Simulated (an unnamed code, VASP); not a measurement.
**Two plane-wave programs on BaF2**

POSCAR

```
BaF2
1.0
    6.7135266200      0.0000000000      0.0000000000
    0.0000000000      4.0526089100      0.0000000000
    0.0000000000      0.0000000000      7.9785111900
Ba F
4 8
Direct
    0.2491609600      0.7500000000      0.1167905900
    0.2508390400      0.2500000000      0.6167905900
    0.7508390400      0.2500000000      0.8832094100
    0.7491609600      0.7500000000      0.3832094100
    0.0304082600      0.2500000000      0.3295860700
    0.6423202700      0.2500000000      0.5693078000
    0.9695917400      0.7500000000      0.6704139300
    0.3576797300      0.7500000000      0.4306922000
    0.4695917400      0.7500000000      0.8295860700
    0.8576797300      0.7500000000      0.0693078000
    0.1423202700      0.2500000000      0.9306922000
    0.5304082600      0.2500000000      0.1704139300
```

Contents of INCAR.step1:

```
PREC = Accurate
ENCUT = 520
ISMEAR = -1
SIGMA = 0.02
LREAL = False
LASPH = True
NELM = 100
NBANDS = 60
GGA = PE
ALGO = Normal
EDIFF = 1E-4
LWAVE = True
LCHARG = False
```

File INCAR.step2:

```
PREC = Accurate
ENCUT = 520
EDIFF = 1E-8
ISMEAR = -1
SIGMA = 0.02
LREAL = False
LASPH = True
NELM = 100
ALGO = Normal
ISIF = 2
LWAVE = False
LCHARG = False
METAGGA = R2SCAN
LMIXTAU = True
LEFG = True
NBANDS = 60
ISTART = 1
```

File KPOINTS:

```
Automatic mesh
0
Gamma
  3 5 3
```

Input for the unnamed code:

```yaml
crystal:
  lattice:
    - [6.71352662, 0.0, 0.0]
    - [0.0, 4.05260891, 0.0]
    - [0.0, 0.0, 7.97851119]
  atoms:
    - { symbol: Ba, position: [0.24916096, 0.75, 0.11679059] }
    - { symbol: Ba, position: [0.25083904, 0.25, 0.61679059] }
    - { symbol: Ba, position: [0.75083904, 0.25, 0.88320941] }
    - { symbol: Ba, position: [0.74916096, 0.75, 0.38320941] }
    - { symbol: F, position: [0.03040826, 0.25, 0.32958607] }
    - { symbol: F, position: [0.64232027, 0.25, 0.5693078] }
    - { symbol: F, position: [0.96959174, 0.75, 0.67041393] }
    - { symbol: F, position: [0.35767973, 0.75, 0.4306922] }
    - { symbol: F, position: [0.46959174, 0.75, 0.82958607] }
    - { symbol: F, position: [0.85767973, 0.75, 0.0693078] }
    - { symbol: F, position: [0.14232027, 0.25, 0.9306922] }
    - { symbol: F, position: [0.53040826, 0.25, 0.17041393] }
kpoints:
  mp_grid: { grid: [3, 5, 3] }
scf:
  occupations: { method: fermi_dirac, width: 0.02 }
hamiltonian:
  xc: r2scan
  pseudopotentials: { kind: paw }
output:
  forces: true
  stress: true
  populations: true
  efg: { quadrupole_moments_barn: { Ba: 0.236 }, contact_densities: true }
```

Alike in both runs: task electric field gradients; functional r2SCAN; k mesh 3 × 5 × 3; occupations fermi-dirac, width 0.02 eV; no spin polarisation.

|  | VASP | unnamed code |
| --- | --- | --- |
| version | VASP 6.6.1 | unnamed code |
| potentials or method | VASP PAW PBE potentials, release 64 (Ba_sv, F) | plane-wave PAW, scalar-relativistic |
| plane-wave cutoff (eV) | 520 | 500 |
| valence electrons in the cell | 96 | 96 |

The unnamed code gave:

- gap on the k mesh at the Fermi level (eV): 7.70
- pressure (GPa): -0.9
- rms of the force components (eV/Å): 0.020
- size of Vzz on the site where it differs most (V/Å²): 76.5

Estimate VASP's values.

gap on the k mesh at the Fermi level (eV): 7.69; pressure (GPa): 0.1; rms of the force components (eV/Å): 0.006; size of Vzz on the site where it differs most (V/Å²): 81.6.

VASP's potentials were made for PBE, not for r2SCAN. Atom by atom the forces differ by 0.017 eV/Å (rms over components).

Spin-orbit coupling is off throughout.

How long it took:

|  | unnamed code | VASP |
| --- | --- | --- |
| wall time | 31 s | not given |
| run on | 1 thread | 1 core |
| processor | Arm Neoverse V2 | Intel Xeon Platinum 8375C (Ice Lake) |
| launch command | `dft run input.yaml --threads 1 --pin off --max-ram 2560MiB --backend cpu --events-out ev --progress --plain --runs-dir out` | `mpirun -np 1 vasp_std > vasp.out` |

Each time is that of a single run on a shared host, so it is rough. A time includes anything else that the run computed. The unnamed code was a development build.
